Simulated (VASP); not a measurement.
Runs of VASP 6.6.1 on ZnS2. The structure is that of space group P4/mmm (No. 123), or close to it. The cells are those of the table. The cell was generated, and may not be a known phase.

```tsv
task	cell	k mesh	gap on the mesh (eV)	pressure (GPa)	relaxed volume (Å³/atom)
relaxation of cell and atoms	relaxed from a = 3.918, b = 3.918, c = 3.592 Å, 3 atoms	12 × 12 × 14	none	0.0	18.31
relaxation of cell and atoms	relaxed from a = 3.889, b = 3.889, c = 3.639 Å, 3 atoms	4 × 4 × 6	none	-0.1	18.40
single point	a = 3.901, b = 3.901, c = 3.610 Å, 3 atoms	12 × 12 × 14	none	0.0	-
relaxation of cell and atoms	relaxed from a = 3.729, b = 3.729, c = 4.429 Å, 3 atoms	6 × 6 × 4	none	0.0	(a)
single point	a = 3.889, b = 3.889, c = 3.639 Å, 3 atoms	6 × 6 × 4	none	0.1	-
```

Alike in all rows: level PBE; potentials or basis VASP PAW PBE potentials, release 64 (Zn, S); no spin polarisation; cutoff (eV) 500; smearing gaussian 0.1 eV.

Q: Estimate the missing entries.

A: (a) 18.37.

Caveats: some runs use coarse meshes; a cell axis changed by over 15 % at a fixed basis, so the end point is rough (at least some runs).

A gap of «none» marks levels without a gap at the run's occupations.

Wall time of the runs with 3 atoms in the input: PBE single point (2 runs), 11 to 58 s each; PBE cell relaxation (3 runs), 17 s to 2.9 min each. They ran on one MPI rank of Intel Xeon 6975P-C (Granite Rapids). Launch command: `mpirun -np 1 vasp_std > vasp.out`. This isn't a like-for-like benchmark. The hosts were shared, so the times are rough.
